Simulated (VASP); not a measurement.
A run of VASP 6.6.1:

INCAR

```
  PREC = Accurate
  ENCUT = 600
  EDIFF = 1E-6
  ISMEAR = 0
  SIGMA = 0.1
  LREAL = F
  LASPH = T
  NELM = 120
  ALGO = Normal
  ISIF = 2
  LWAVE = F
  LCHARG = T
  GGA = PE
  LELF = T
  LVHAR = T
  NBANDS = 28
  GGA_COMPAT = F
```

File KPOINTS:

```
Automatic mesh
0
Gamma
  4 4 4
```

File POSCAR:

```
Be3PdCl3
1.0
    4.9469794673      0.0000000000      0.0000000000
    0.0000000000      4.9469794673      0.0000000000
    0.0000000000      0.0000000000      4.9469794673
Be Pd Cl
3 1 3
Direct
    0.5000000000      0.0000000000      0.0000000000
    0.0000000000      0.5000000000      0.0000000000
    0.0000000000      0.0000000000      0.5000000000
    0.0000000000      0.0000000000      0.0000000000
    0.0000000000      0.5000000000      0.5000000000
    0.5000000000      0.0000000000      0.5000000000
    0.5000000000      0.5000000000      0.0000000000
```

Potentials or basis: VASP PAW PBE potentials, release 64 (Be, Pd, Cl).

Run with:

```console
$ cat potpaw_PBE.64/Be/POTCAR potpaw_PBE.64/Pd/POTCAR potpaw_PBE.64/Cl/POTCAR > POTCAR
$ mpirun -np 1 vasp_std > vasp.out
```

Hardware: 1 thread of Intel(R) Xeon(R) 6975P-C (Granite Rapids), with other jobs on the host.

Task: Estimate the wall time of this run.

Result: Run time: 17 s on 1 thread of Intel(R) Xeon(R) 6975P-C (Granite Rapids), with other jobs on the host, peak memory 0.25 GiB. Counts: scf iterations 12, k points 10.
